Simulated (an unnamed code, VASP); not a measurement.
## Mg5NiS6 in VASP and in the unnamed code

```xyz
12
Lattice="6.2862 0.0000 0.0000 -3.1431 5.4440 0.0000 0.0000 0.0000 6.0841" Properties=species:S:1:pos:R:3 pbc="T T T"
Mg    0.0000    3.6294    0.0000
Mg    0.0000    0.0000    0.0000
Mg    3.1431    1.8147    0.0000
Mg    0.0000    3.6294    3.0421
Mg    3.1431    1.8147    3.0421
Ni    0.0000    0.0000    3.0421
S     2.0517    0.0000    1.5615
S    -1.0259    1.7768    1.5615
S     2.1173    3.6672    1.5615
S     4.2345    0.0000    4.5227
S     1.0259    1.7768    4.5227
S    -2.1173    3.6672    4.5227
```

Alike in both runs: task relaxation of cell and atoms; functional PBE; k mesh 6 × 6 × 6; occupations gaussian, width 0.02 eV; collinear spin.

```csv
,VASP,unnamed code
version,VASP 6.6.1,unnamed code
potentials or method,"VASP PAW PBE potentials, release 64 (Mg, Ni, S)","scalar-relativistic, plane waves, PAW"
plane-wave cutoff (eV),600,420
valence electrons in the cell,56,104
```

```tsv
	VASP	unnamed code	unnamed code less VASP
gap on the k mesh at the Fermi level, each at its own relaxed structure (eV)	0.56	0.60	+0.034
net moment per atom (μB)	0.17	0.17	0.000
size of the moment on the site where the two differ most (μB)	1.31	1.34	+0.029
relaxed volume (Å³/atom)	17.29	17.35	+0.064
relaxed length of the cell vector where the two differ most in proportion (Å)	6.076	6.084	+0.0078
```

Site moments also hang on the region over which each program counts them. VASP's potentials hold 56 valence electrons a cell and the unnamed code's 104, so a difference there can come from the potentials and not from the codes.

Time and hardware:

|  | VASP | unnamed code |
| --- | --- | --- |
| wall time | not given | 159 s |
| run on | 4 cores (one MPI rank each) | 1 thread |
| processor | Intel Xeon 6975P-C (Granite Rapids) | Arm Neoverse V2 |
| launch command | `mpirun -np 4 vasp_std > vasp.out` | `dft run input.yaml --threads 1 --pin off --max-ram 2560MiB --backend cpu --events-out ev --progress --plain --runs-dir out` |

Each run was timed once on a shared host, so it is rough. The unnamed code's time covers its whole relaxation, of 2 steps. The unnamed code was a development build. These times show the scale of the cost.
